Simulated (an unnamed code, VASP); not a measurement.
**TeW: VASP beside the unnamed code**

```
Te W
1.0
    -1.98038    1.98038    2.80177
     1.98038   -1.98038    2.80177
     1.98038    1.98038   -2.80177
Te W
1 1
Direct
  0.00000 0.00000 0.00000
  0.50000 0.50000 0.00000
```

Change from the starting cell: species swapped into the TlF type (I4/mmm, No. 139).

Alike in both runs: functional PBE; k mesh 7 × 7 × 7; occupations gaussian, width 0.2 eV; no spin polarisation.

The unnamed code relaxed the structure, and its values are those at the end. VASP's run is a single point on that final structure, the one shown.

|  | VASP | unnamed code |
| --- | --- | --- |
| version | VASP 6.6.1 | unnamed code |
| potentials or method | VASP PAW PBE potentials, release 64 (Te, W_sv) | scalar-relativistic, plane waves, PAW |
| plane-wave cutoff (eV) | 500 | 420 |
| valence electrons in the cell | 20 | 30 |

|  | VASP | unnamed code | unnamed code less VASP |
| --- | --- | --- | --- |
| gap on the k mesh at the Fermi level (eV) | none | none | - |
| pressure (GPa) | -0.3 | -0.3 | +0.01 |

A gap of «none» marks a metal or a gap that the smearing closes. VASP's potentials hold 20 valence electrons a cell and the unnamed code's 30, so a difference there can come from the potentials and not from the codes.

Neither program's run includes spin-orbit coupling.

How long it took:

- unnamed code: 7.3 s of wall time on 1 thread of an Intel Xeon 6975P-C (Granite Rapids), started by `dft run input.yaml --threads 1 --pin off --max-ram 2560MiB --backend cpu --events-out ev --progress --plain --runs-dir out`.

Each run was timed once on a shared host, so it is rough. The unnamed code's time covers its whole relaxation, of 6 steps. The unnamed code was a development build.
